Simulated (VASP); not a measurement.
# Al3Ni3N in VASP: a series of runs

Runs on Al3Ni3N. Level: PBEsol. Tasks: single point.

All numbers are computed with VASP 6.6.1; they aren't measurements. Logs are shortened: lines on timing, memory, paths and dates and some standing lists are left out, and cuts for length are marked.

## (1) The cell of the first run

The cell holds a slab with vacuum, 7 atoms: a = 2.862 Å, b = 2.862 Å, c = 26.155 Å, α = 90.00°, β = 90.00°, γ = 90.00°.

## (2) Single point, PBEsol

The input, INCAR:

```
ALGO = Normal
DIPOL = 0.5 0.5 0.487
EDIFF = 1E-7
ENCUT = 520
GGA = PS
IDIPOL = 3
ISIF = 2
ISMEAR = 0
LASPH = T
LCHARG = F
LDIPOL = T
LREAL = F
LWAVE = F
NBANDS = 31
NELM = 80
PREC = Accurate
SIGMA = 0.1
```

The input, KPOINTS:

```
k-points
0
Gamma
  10 10 1
```

The input, POSCAR:

```
Al3Ni3N
1.0
    2.8621655562      0.0000000000      0.0000000000
    0.0000000000      2.8621655562      0.0000000000
    0.0000000000      0.0000000000     26.1554138905
Ni Al N
3 3 1
Direct
    0.5000000000      0.5000000000      0.3249805198
    0.5000000000      0.5000000000      0.4344097021
    0.5000000000      0.5000000000      0.5461082211
    0.0000000000      0.0000000000      0.3796951109
    0.0000000000      0.0000000000      0.4892465812
    0.0000000000      0.0000000000      0.5974673309
    0.3333333333      0.3333333333      0.6340434228
```

Potentials or basis: VASP PAW PBE potentials, release 64 (Ni, Al, N).

Started as:

```console
> cat potpaw_PBE.64/Ni/POTCAR potpaw_PBE.64/Al/POTCAR potpaw_PBE.64/N/POTCAR > POTCAR
> mpirun -np 1 vasp_std > vasp.out
```

OUTCAR:

```text
EDIFF = 1E-7
   ENCUT = 520
   GGA = PS
   ISIF = 2
   ISMEAR = 0
   LASPH = T
   LREAL = F
   NELM = 80
   PREC = Accurate

 ion  position               nearest neighbor table
   1  0.500  0.500  0.325-   4 2.48   4 2.48   4 2.48   4 2.48   2 2.86
   2  0.500  0.500  0.434-   4 2.48   4 2.48   4 2.48   4 2.48   5 2.48   5 2.48   5 2.48   5 2.48
                             1 2.86   3 2.92
   3  0.500  0.500  0.546-   7 2.40   6 2.43   6 2.43   6 2.43   6 2.43   5 2.51   5 2.51   5 2.51
                             5 2.51   2 2.92
   4  0.000  0.000  0.380-   1 2.48   1 2.48   1 2.48   1 2.48   2 2.48   2 2.48   2 2.48   2 2.48
                             5 2.87
   5  0.000  0.000  0.489-   2 2.48   2 2.48   2 2.48   2 2.48   3 2.51   3 2.51   3 2.51   3 2.51
                             6 2.83   4 2.87
   6  0.000  0.000  0.597-   7 1.65   7 2.34   7 2.34   3 2.43   3 2.43   3 2.43   3 2.43   5 2.83

   7  0.333  0.333  0.634-   6 1.65   6 2.34   6 2.34   3 2.40

  LATTYP: Found a simple tetragonal cell.
 ALAT       =     2.8621655562
 C/A-ratio  =     9.1383301828

  Lattice vectors:

 A1 = (   2.8621655562,   0.0000000000,   0.0000000000)
 A2 = (   0.0000000000,   2.8621655562,   0.0000000000)
 A3 = (   0.0000000000,   0.0000000000,  26.1554138905)

Analysis of symmetry for initial positions (statically):
=====================================================================
 Subroutine PRICEL returns:
 Original cell was already a primitive cell.

 Routine SETGRP: Setting up the symmetry group for a
 simple tetragonal supercell.

 Subroutine GETGRP returns: Found  2 space group operations
 (whereof  2 operations were pure point group operations)
 out of a pool of 16 trial point group operations.

The static configuration has the point symmetry C_1h.

Analysis of symmetry for dynamics (positions and initial velocities):
=====================================================================
 Subroutine PRICEL returns:
 Original cell was already a primitive cell.

 Routine SETGRP: Setting up the symmetry group for a
 simple tetragonal supercell.

 Subroutine GETGRP returns: Found  2 space group operations
 (whereof  2 operations were pure point group operations)
 out of a pool of 16 trial point group operations.

The dynamic configuration has the point symmetry C_1h.

 Subroutine INISYM returns: Found  2 space group operations
 (whereof  2 operations are pure point group operations),
 and found     1 'primitive' translations

[... 116 lines left out ...]
   NUPDOWN=      -1.0000    fix difference up-down
   EMIN   =  10.00;   EMAX   =-10.00  energy-range for DOS
   EFERMI =   0.00;   METHOD = LEGACY
   ISMEAR =     0;   SIGMA  =   0.10  broadening in eV -4-tet -1-fermi 0-gaus
   EFERMI_NEDOS =   21; number of points for ismear=-14 and -15
   IALGO  =     38    algorithm
   IMIX   =      4    mixing-type and parameters
     AMIX     =   0.40;   BMIX     =  1.00
     AMIX_MAG =   1.60;   BMIX_MAG =  1.00
  volume/ion in A,a.u.               =      30.61       206.56
  Fermi-wavevector in a.u.,A,eV,Ry     =   0.965848  1.825188 12.692357  0.932862
  Thomas-Fermi vector in A             =   2.095599
   LORBIT       =      0    0 simple, 1 ext, 2 COOP (PROOUT), +10 PAW based schemes
   GGA     = PS    functional components
   LHFCALC =     F    Hartree Fock is set to
   AEXX    =    0.0000 exact exchange contribution
   IVDW    =     0    specifies the selected vdW correction
   LEPSILON=     F    determine dielectric tensor
   LRPA    =     F    only Hartree local field effects (RPA)
 non-spin polarized calculation
 Gauss-broadening in eV      SIGMA  =   0.10
  energy-cutoff  :      520.00
  volume of cell :      214.26
 maximum number of plane-waves:      5817
 NGX is ok and might be reduce to    24
   NGX = 11   NGY = 11   NGZ = 97

 dipolmoment           0.000000      0.000000     -0.000013 electrons x Angstroem

 number of electron      44.0000016 magnetization

 dipolmoment           0.000000      0.000000      0.126721 electrons x Angstroem

 Free energy of the ion-electron system (eV)
  ---------------------------------------------------
  ext. energy  EPLUGINS =         0.00000000
  ---------------------------------------------------
  free energy    TOTEN  =       -39.06551067 eV

  energy without entropy =      -39.03904121  energy(sigma->0) =      -39.05227594

 E-fermi :  -0.4856     XC(G=0):  -5.1204

 val. band max:       -0.4893338165   @ k =   0.2000   0.0000   0.0000
 cond. band min:      -0.4823117521   @ k =  -0.1000   0.4000   0.0000
 fundamental gap:      0.0070220644
 Fermi energy:        -0.4855574516

 k-point     1 :       0.0000    0.0000    0.0000
  band No.  band energies     occupation
      1     -15.0338      2.00000
      2     -11.1195      2.00000
      3      -9.5249      2.00000
      4      -7.2942      2.00000
      5      -4.9271      2.00000
      6      -3.7318      2.00000
[... 805 lines left out ...]
     30       5.5922      0.00000
     31       6.0313      0.00000

 [... further k-points ...]

------------------------ aborting loop because EDIFF is reached ----------------------------------------

 vacuum level on the upper side and lower side of the slab       (xc-potential included)         1.264        -1.479

  FORCE on cell =-STRESS in cart. coord.  units (eV):
  Direction    XX          YY          ZZ          XY          YZ          ZX
  --------------------------------------------------------------------------------------
  -------------------------------------------------------------------------------------
  Total       -0.3422913     -0.3422913     -0.2766408      4.3828888      4.1258805      4.1258804
  in kB       -2.5595009     -2.5595009     -2.0685960     32.7732819     30.8514889     30.8514879
  external PRESSURE =      -2.3958660 kB  Pullay stress =       0.0000000 kB

 VOLUME and BASIS-vectors are now :
 -----------------------------------------------------------------------------
  energy-cutoff  :      520.00
  volume of cell :      214.26
      direct lattice vectors                 reciprocal lattice vectors
     2.862165556  0.000000000  0.000000000     0.349385799  0.000000000  0.000000000
     0.000000000  2.862165556  0.000000000     0.000000000  0.349385799  0.000000000
     0.000000000  0.000000000 26.155413891     0.000000000  0.000000000  0.038233002

 POSITION                                       TOTAL-FORCE (eV/Angst)
 -----------------------------------------------------------------------------------
      1.43108      1.43108      8.50000         0.004937      0.004937      0.705953
      1.43108      1.43108     11.36217        -0.020853     -0.020853      0.480909
      1.43108      1.43108     14.28369        -0.147340     -0.147340     -0.856127
      0.00000      0.00000      9.93108         0.005428      0.005428     -0.983081
      0.00000      0.00000     12.79645        -0.042236     -0.042236      0.002846
      0.00000      0.00000     15.62701        -3.757008     -3.757008      0.576811
      0.95406      0.95406     16.58367         3.957072      3.957072      0.072690
 -----------------------------------------------------------------------------------
    total drift:                                0.000019      0.000019      0.001480

  FREE ENERGIE OF THE ION-ELECTRON SYSTEM (eV)
  ---------------------------------------------------
  free  energy   TOTEN  =       -39.0655106713 eV

  energy  without entropy=      -39.0390412078  energy(sigma->0) =      -39.05227594

 vacuum level on the upper side and lower side of the slab         6.900         4.098
```

Run time: 5.9 min. Hardware: 1 thread of Intel Xeon 6975P-C (Granite Rapids), shared host; peak memory 0.43 GiB.

What came out:

```
Free energy            : -39.0655 eV
Largest force          : 5.597 eV/Å
Band gap on the k mesh : zero (bands 22 and 23 overlap by 0.78 eV)
```

Forces in eV/Å, atoms in the order of the input:
```
Ni   0.005  0.005  0.706
Ni  -0.021 -0.021  0.481
Ni  -0.147 -0.147 -0.856
Al   0.005  0.005 -0.983
Al  -0.042 -0.042  0.003
Al  -3.757 -3.757  0.577
N    3.957  3.957  0.073
```

Levels at points of the mesh, in eV from the Fermi level:
```csv
k point,band 19,band 20,band 21,band 22,band 23,band 24,band 25,band 26
"(0.00, 0.00, 0.00)",-0.69,-0.54,-0.47,0.04,0.27,1.57,3.24,4.80
"(0.50, 0.00, 0.00)",-0.82,-0.77,-0.74,-0.69,-0.19,0.42,1.69,2.72
"(0.50, 0.50, 0.00)",-0.81,-0.29,-0.17,0.59,0.63,1.61,2.12,2.47
```

Caveat: the PAW data sets were made with another functional, which shifts forces and pressure a little; the run has no spin polarisation. Spin polarisation is off, so any magnetic state and its effect on volume and gap are missing.

## (3) Single point, PBEsol

The input, INCAR:

```
PREC = Accurate
ENCUT = 520
EDIFF = 1E-6
ISMEAR = 0
SIGMA = 0.1
LREAL = F
LASPH = T
NELM = 60
ALGO = Normal
ISIF = 2
LWAVE = F
LCHARG = F
LDIPOL = T
IDIPOL = 3
DIPOL = 0.5 0.5 0.488
GGA = PS
NBANDS = 31
```

The input, KPOINTS:

```
Automatic mesh
0
Gamma
  10 10 1
```

POSCAR, as its differences from that of step 2:

```diff
@@ -14,2 +14,2 @@
     0.0000000000      0.0000000000      0.5974673309
-    0.3333333333      0.3333333333      0.6340434228
+    0.3333333333      0.3333333333      0.6455133235
```

Potentials or basis: VASP PAW PBE potentials, release 64 (Ni, Al, N).

Started as:

```console
> cat potpaw_PBE.64/Ni/POTCAR potpaw_PBE.64/Al/POTCAR potpaw_PBE.64/N/POTCAR > POTCAR
> mpirun -np 1 vasp_std > vasp.out
```

OUTCAR:

```text
PREC = Accurate
   ENCUT = 520
   EDIFF = 1E-6
   ISMEAR = 0
   LREAL = F
   LASPH = T
   NELM = 60
   ISIF = 2
   GGA = PS

 ion  position               nearest neighbor table
   1  0.500  0.500  0.325-   4 2.48   4 2.48   4 2.48   4 2.48   2 2.86
   2  0.500  0.500  0.434-   4 2.48   4 2.48   4 2.48   4 2.48   5 2.48   5 2.48   5 2.48   5 2.48
                             1 2.86   3 2.92
   3  0.500  0.500  0.546-   6 2.43   6 2.43   6 2.43   6 2.43   5 2.51   5 2.51   5 2.51   5 2.51
                             2 2.92
   4  0.000  0.000  0.380-   1 2.48   1 2.48   1 2.48   1 2.48   2 2.48   2 2.48   2 2.48   2 2.48
                             5 2.87
   5  0.000  0.000  0.489-   2 2.48   2 2.48   2 2.48   2 2.48   3 2.51   3 2.51   3 2.51   3 2.51
                             6 2.83   4 2.87
   6  0.000  0.000  0.597-   7 1.84   3 2.43   3 2.43   3 2.43   3 2.43   7 2.48   7 2.48   5 2.83

   7  0.333  0.333  0.646-   6 1.84   6 2.48   6 2.48

  LATTYP: Found a simple tetragonal cell.
 ALAT       =     2.8621655562
 C/A-ratio  =     9.1383301828

  Lattice vectors:

 A1 = (   2.8621655562,   0.0000000000,   0.0000000000)
 A2 = (   0.0000000000,   2.8621655562,   0.0000000000)
 A3 = (   0.0000000000,   0.0000000000,  26.1554138905)

Analysis of symmetry for initial positions (statically):
=====================================================================
 Subroutine PRICEL returns:
 Original cell was already a primitive cell.

 Routine SETGRP: Setting up the symmetry group for a
 simple tetragonal supercell.

 Subroutine GETGRP returns: Found  2 space group operations
 (whereof  2 operations were pure point group operations)
 out of a pool of 16 trial point group operations.

The static configuration has the point symmetry C_1h.

Analysis of symmetry for dynamics (positions and initial velocities):
=====================================================================
 Subroutine PRICEL returns:
 Original cell was already a primitive cell.

 Routine SETGRP: Setting up the symmetry group for a
 simple tetragonal supercell.

 Subroutine GETGRP returns: Found  2 space group operations
 (whereof  2 operations were pure point group operations)
 out of a pool of 16 trial point group operations.

The dynamic configuration has the point symmetry C_1h.

 Subroutine INISYM returns: Found  2 space group operations
 (whereof  2 operations are pure point group operations),
 and found     1 'primitive' translations

----------------------------------------------------------------------------------------

                                     Primitive cell

  volume of cell :     214.2649

  direct lattice vectors                    reciprocal lattice vectors
     2.862165556  0.000000000  0.000000000     0.349385799  0.000000000  0.000000000
     0.000000000  2.862165556  0.000000000     0.000000000  0.349385799  0.000000000
     0.000000000  0.000000000 26.155413891     0.000000000  0.000000000  0.038233002

  length of vectors
     2.862165556  2.862165556 26.155413891     0.349385799  0.349385799  0.038233002

  position of ions in fractional coordinates (direct lattice)
[... 72 lines left out ...]
   number of dos      NEDOS =    301   number of ions     NIONS =      7
   total plane-waves  NPLWV = 112896
   dimension x,y,z NGX =    24 NGY =   24 NGZ =  196
   dimension x,y,z NGXF=    48 NGYF=   48 NGZF=  392
   ions per type =               3   3   1
   NGX,Y,Z   is equivalent  to a cutoff of  13.94, 13.94, 12.46 a.u.
   NGXF,Y,Z  is equivalent  to a cutoff of  27.88, 27.88, 24.92 a.u.
 SYSTEM =  unknown system
   PREC   = accura    normal or accurate (medium, high low for compatibility)
   ISTART =      0    job   : 0-new  1-cont  2-samecut
   ICHARG =      2    charge: 1-file 2-atom 10-const
   ISPIN  =      1    spin polarized calculation?
   LNONCOLLINEAR =      F non collinear calculations
   LSORBIT =      F    spin-orbit coupling
   LASPH  =      T    aspherical Exc in radial PAW
   ENCUT  =  520.0 eV  38.22 Ry    6.18 a.u.   5.32  5.32 48.63*2*pi/ulx,y,z
   NELM   =     60;   NELMIN=  2; NELMDL= -5     # of ELM steps
   EDIFF  = 0.1E-05   stopping-criterion for ELM
   LREAL  =      F    real-space projection
   EDIFFG = 0.1E-04   stopping-criterion for IOM
   NSW    =      0    number of steps for IOM
   IBRION =     -1    ionic relax: 0-MD 1-quasi-New 2-CG
   NFREE  =      0    steps in history (QN), initial steepest desc. (CG)
   ISIF   =      2    stress and relaxation
   ISYM   =      2    0-nonsym 1-usesym 2-fastsym
   POTIM  = 0.5000    time-step for ionic-motion
   TEBEG  =    0.0;   TEEND  =   0.0 temperature during run
   PSTRESS=    0.0 pullay stress
   NELECT =      44.0000    total number of electrons
   NUPDOWN=      -1.0000    fix difference up-down
   EMIN   =  10.00;   EMAX   =-10.00  energy-range for DOS
   EFERMI =   0.00;   METHOD = LEGACY
   ISMEAR =     0;   SIGMA  =   0.10  broadening in eV -4-tet -1-fermi 0-gaus
   EFERMI_NEDOS =   21; number of points for ismear=-14 and -15
   IALGO  =     38    algorithm
   IMIX   =      4    mixing-type and parameters
     AMIX     =   0.40;   BMIX     =  1.00
     AMIX_MAG =   1.60;   BMIX_MAG =  1.00
  volume/ion in A,a.u.               =      30.61       206.56
  Fermi-wavevector in a.u.,A,eV,Ry     =   0.965848  1.825188 12.692357  0.932862
  Thomas-Fermi vector in A             =   2.095599
   LORBIT       =      0    0 simple, 1 ext, 2 COOP (PROOUT), +10 PAW based schemes
   GGA     = PS    functional components
   LHFCALC =     F    Hartree Fock is set to
   AEXX    =    0.0000 exact exchange contribution
   IVDW    =     0    specifies the selected vdW correction
   LEPSILON=     F    determine dielectric tensor
   LRPA    =     F    only Hartree local field effects (RPA)
 non-spin polarized calculation
 Gauss-broadening in eV      SIGMA  =   0.10
  energy-cutoff  :      520.00
  volume of cell :      214.26
 maximum number of plane-waves:      5817
 NGX is ok and might be reduce to    24
   NGX = 11   NGY = 11   NGZ = 97

 dipolmoment           0.000000      0.000000     -0.000007 electrons x Angstroem

 number of electron      44.0000015 magnetization

 dipolmoment           0.000000      0.000000      0.135041 electrons x Angstroem

 Free energy of the ion-electron system (eV)
  ---------------------------------------------------
  ext. energy  EPLUGINS =         0.00000000
  ---------------------------------------------------
  free energy    TOTEN  =       -38.72910230 eV

  energy without entropy =      -38.70651140  energy(sigma->0) =      -38.71780685

 E-fermi :  -0.4924     XC(G=0):  -5.2091

 val. band max:       -0.5034525013   @ k =   0.2000   0.0000   0.0000
 cond. band min:      -0.4740137790   @ k =   0.3000   0.1000   0.0000
 fundamental gap:      0.0294387223
 Fermi energy:        -0.4923697858

 k-point     1 :       0.0000    0.0000    0.0000
  band No.  band energies     occupation
      1     -14.5638      2.00000
      2     -11.1648      2.00000
      3      -9.6596      2.00000
      4      -7.5081      2.00000
      5      -5.1581      2.00000
      6      -3.8261      2.00000
[... 805 lines left out ...]
     30       5.2282      0.00000
     31       5.7531      0.00000

 [... further k-points ...]

------------------------ aborting loop because EDIFF is reached ----------------------------------------

 vacuum level on the upper side and lower side of the slab       (xc-potential included)         1.453        -1.470

  FORCE on cell =-STRESS in cart. coord.  units (eV):
  Direction    XX          YY          ZZ          XY          YZ          ZX
  --------------------------------------------------------------------------------------
  -------------------------------------------------------------------------------------
  Total       -3.4838022     -3.4838022     -2.9733232      1.3138850      1.3161899      1.3161895
  in kB      -26.0503146    -26.0503146    -22.2331810      9.8246444      9.8418793      9.8418765
  external PRESSURE =     -24.7779367 kB  Pullay stress =       0.0000000 kB

 VOLUME and BASIS-vectors are now :
 -----------------------------------------------------------------------------
  energy-cutoff  :      520.00
  volume of cell :      214.26
      direct lattice vectors                 reciprocal lattice vectors
     2.862165556  0.000000000  0.000000000     0.349385799  0.000000000  0.000000000
     0.000000000  2.862165556  0.000000000     0.000000000  0.349385799  0.000000000
     0.000000000  0.000000000 26.155413891     0.000000000  0.000000000  0.038233002

 POSITION                                       TOTAL-FORCE (eV/Angst)
 -----------------------------------------------------------------------------------
      1.43108      1.43108      8.50000         0.005181      0.005181      0.720213
      1.43108      1.43108     11.36217        -0.026967     -0.026967      0.355769
      1.43108      1.43108     14.28369        -0.001085     -0.001085     -0.691937
      0.00000      0.00000      9.93108         0.002164      0.002164     -0.967928
      0.00000      0.00000     12.79645        -0.036122     -0.036122      0.053211
      0.00000      0.00000     15.62701        -0.855724     -0.855724      2.625940
      0.95406      0.95406     16.88367         0.912554      0.912554     -2.095267
 -----------------------------------------------------------------------------------
    total drift:                               -0.000010     -0.000010      0.001175

  FREE ENERGIE OF THE ION-ELECTRON SYSTEM (eV)
  ---------------------------------------------------
  free  energy   TOTEN  =       -38.7291022988 eV

  energy  without entropy=      -38.7065114042  energy(sigma->0) =      -38.71780685

 vacuum level on the upper side and lower side of the slab         7.162         4.177
```

Run time: 5.6 min. Hardware: 1 thread of Intel Xeon 6975P-C (Granite Rapids), shared host; peak memory 0.42 GiB.

Results:

| Property | Result |
| --- | --- |
| Free energy | -38.7291 eV |
| Largest force | 2.891 eV/Å |
| Band gap on the k mesh | zero (bands 22 and 23 overlap by 0.59 eV) |

Forces on the atoms (eV/Å):
```
Ni   0.005  0.005  0.720
Ni  -0.027 -0.027  0.356
Ni  -0.001 -0.001 -0.692
Al   0.002  0.002 -0.968
Al  -0.036 -0.036  0.053
Al  -0.856 -0.856  2.626
N    0.913  0.913 -2.095
```

Levels at points of the mesh, in eV from the Fermi level:
```
           k point  band 19  band 20  band 21  band 22  band 23  band 24  band 25  band 26
(0.00, 0.00, 0.00)    -0.72    -0.56    -0.48     0.28     0.35     1.12     3.10     4.74
(0.50, 0.00, 0.00)    -0.88    -0.79    -0.76    -0.69    -0.21     0.68     1.16     2.38
(0.50, 0.50, 0.00)    -0.87    -0.43    -0.18     0.38     0.41     1.63     2.10     2.44
```

Caveat: the PAW data sets were made with another functional, which shifts forces and pressure a little; the run has no spin polarisation.
